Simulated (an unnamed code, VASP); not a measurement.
**NbC4 in VASP and in the unnamed code**

The input INCAR:

```
  PREC = Accurate
  ENCUT = 600
  EDIFF = 1E-6
  ISMEAR = 0
  SIGMA = 0.1
  LREAL = False
  LASPH = True
  NELM = 200
  ALGO = Normal
  ISIF = 2
  LWAVE = False
  LCHARG = False
  ISPIN = 2
  MAGMOM = 1 0 0 0 0
  LORBIT = 11
  LMAXMIX = 4
  GGA = PE
  NBANDS = 26
  GGA_COMPAT = False
```

Contents of KPOINTS:

```
Automatic mesh
0
Gamma
  8 8 8
```

POSCAR

```
NbC4
1.0
   -3.1544276916      3.1544276916      1.2946078489
    3.1544276916     -3.1544276916      1.2946078489
    3.1544276916      3.1544276916     -1.2946078489
Nb C
1 4
Direct
    0.0000000000      0.0000000000      0.0000000000
    0.7207048770      0.7207048770      0.4414097540
    0.2792951230      0.2792951230      0.5585902460
    0.7207048770      0.2792951230      0.0000000000
    0.2792951230      0.7207048770      0.0000000000
```

Input for the unnamed code:

```yaml
crystal:
  lattice:
    - [-3.1544276916, 3.1544276916, 1.2946078489]
    - [3.1544276916, -3.1544276916, 1.2946078489]
    - [3.1544276916, 3.1544276916, -1.2946078489]
  atoms:
    - { symbol: Nb, position: [0.0, 0.0, 0.0], spin: 1.0 }
    - { symbol: C, position: [0.720704877, 0.720704877, 0.441409754] }
    - { symbol: C, position: [0.279295123, 0.279295123, 0.558590246] }
    - { symbol: C, position: [0.720704877, 0.279295123, 0.0] }
    - { symbol: C, position: [0.279295123, 0.720704877, 0.0] }
basis:
  ecutwfc: 420
kpoints:
  mp_grid: { grid: [8, 8, 8] }
hamiltonian:
  xc: pbe
scf:
  occupations: { method: gaussian, width: 0.1 }
  lower_state_search: "off"
output:
  forces: true
  stress: true
  eigenvalues: true
  populations: true
magnetization:
  spin_polarized: true
```

Change from the starting cell: species swapped into the HoAu4 type (I4/m, No. 87).

Alike in both runs: task single point; functional PBE; k mesh 8 × 8 × 8; occupations gaussian, width 0.1 eV; collinear spin.

|  | VASP | unnamed code |
| --- | --- | --- |
| version | VASP 6.6.1 | unnamed code |
| potentials or method | VASP PAW PBE potentials, release 64 (Nb_sv, C) | scalar-relativistic, plane waves, PAW |
| plane-wave cutoff (eV) | 600 | 420 |
| valence electrons in the cell | 29 | 29 |

The unnamed code gave:

| Item | Value |
| --- | --- |
| gap on the k mesh at the Fermi level (eV) | none |
| pressure (GPa) | 0.7 |
| traceless stress, the component that is largest in VASP (GPa) | 5.88 |
| rms of the force components (eV/Å) | 0.045 |
| net moment per atom (μB) | 0.00 |

Problem. What did VASP give for the same quantities?

Solution. gap on the k mesh at the Fermi level (eV): none; pressure (GPa): 0.4; traceless stress, the component that is largest in VASP (GPa): 6.12; rms of the force components (eV/Å): 0.053; net moment per atom (μB): 0.00.

Atom by atom the forces differ by 0.009 eV/Å (rms over components). A gap of «none» marks a metal or a gap that the smearing closes. With one functional, cell and mesh, what is left measures potentials, basis and numerics. The unnamed code's warnings: seeded moment not kept.

Run times:

|  | VASP | unnamed code |
| --- | --- | --- |
| wall time | not given | 27 s |
| run on | 1 core | 1 thread |
| processor | virtual AMD Turin | Arm Neoverse N1 |
| launch command | `mpirun -np 1 vasp_std > vasp.out` | `dft run input.yaml --threads 1 --pin off --max-ram 2560MiB --backend cpu --events-out ev --progress --plain --runs-dir out` |

Each time is that of a single run on a host shared with other jobs, which can slow it. A time includes anything else that the run computed. The unnamed code was a development build. These times show the scale of the cost.
